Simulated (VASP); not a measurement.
MgO: single point with r2SCAN

The system is MgO.

```
CELL_PARAMETERS angstrom
2.59423 -0.02912 -0.02912
-0.02912 2.59423 -0.02912
-0.02912 -0.02912 2.59423
ATOMIC_POSITIONS crystal
Mg 0.00000 0.00000 0.00000
O 0.50000 0.50000 0.50000
```

This cell differs from its parent crystal: strain along [111] -3.3%.

```
Program                : VASP 6.6.1
Task                   : single point
Functional             : r2SCAN
Potentials or basis    : VASP PAW PBE potentials, release 64 (Mg_sv, O)
Cutoff                 : 920 eV
k mesh                 : 10 × 10 × 10
Occupations            : gaussian, width 0.01 eV
Spin                   : no spin polarisation
Dipole correction      : no
Further INCAR settings : ALGO = Normal; EDIFF = 1e-06; NBANDS = 15
```

```yaml
Pressure: 6.5 GPa
Band_gap_on_the_k_mesh: 3.86 eV (least direct gap 4.88 eV)
```

Stress tensor (GPa, compression positive):
```
 6.47 -1.14 -1.14
-1.14  6.47 -1.14
-1.14 -1.14  6.47
```

Levels at points of the mesh, in eV from the valence-band top:
```tsv
k point	band 6	band 7	band 8	band 9	band 10	band 11
(0.00, 0.00, 0.00)	-1.21	-1.02	-1.02	3.86	11.58	11.58
(0.50, 0.00, 0.00)	-6.79	-0.69	-0.54	8.39	11.11	16.09
(0.50, 0.50, 0.00)	-5.07	-4.92	0.00	6.11	13.74	14.15
(0.50, 0.50, 0.50)	-3.98	-3.98	-3.87	8.41	8.41	9.17
```

Run time: 4.7 min on 1 thread of AMD EPYC 7R13 Processor (Zen 3) (shared host), peak memory 0.18 GiB.

Caveat: the cell differs from its parent crystal (strain along [111] -3.3%); the cell stands under pressure; the structure was generated, so it needn't be the stable form of MgO; the PAW data sets were made with another functional, which shifts forces and pressure a little. A k mesh can miss the band edges.
